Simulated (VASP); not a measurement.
## WS: single point with r2SCANh

WS:

```xyz
2
Lattice="-2.1565 2.1565 2.4747 2.1565 -2.1565 2.4747 2.1565 2.1565 -2.4747" Properties=species:S:1:pos:R:3 pbc="T T T"
W     0.0000    0.0000    2.4747
S     0.0000    0.0000    0.0000
```

| Property | Result |
| --- | --- |
| Program | VASP 6.6.1 |
| Task | single point |
| Functional | r2SCANh |
| Potentials or basis | VASP PAW PBE potentials, release 64 (W_sv, S) |
| Cutoff | 520 eV |
| k mesh | 5 × 5 × 5 |
| Occupations | fermi-dirac, width 0.05 eV |
| Spin | no spin polarisation |

```
Pressure               : -24.4 GPa
Band gap on the k mesh : zero (bands 10 and 11 overlap by 2.63 eV)
```

Stress tensor (GPa, compression positive):
```
-20.43   0.00   0.00
  0.00 -20.43   0.00
  0.00   0.00 -32.23
```

Levels at points of the mesh, in eV from the Fermi level:
| k point | band 6 | band 7 | band 8 | band 9 | band 10 | band 11 | band 12 | band 13 | band 14 | band 15 |
| --- | --- | --- | --- | --- | --- | --- | --- | --- | --- | --- |
| (0.00, 0.00, 0.00) | -4.19 | -3.47 | -3.47 | -2.22 | -2.01 | -2.01 | -0.96 | -0.76 | 1.45 | 9.68 |

Wall time 46 min on 1 thread of AMD EPYC 9R45 96-Core Processor (Zen 5), on a shared host, peak memory 0.16 GiB.

Caveat: the k points lie up to 0.39 Å⁻¹ apart, too coarse for converged energies and pressures of a metal; the PAW data sets were made with another functional, which shifts forces and pressure a little; spin-orbit coupling is left out, which moves the levels of the heavy elements.
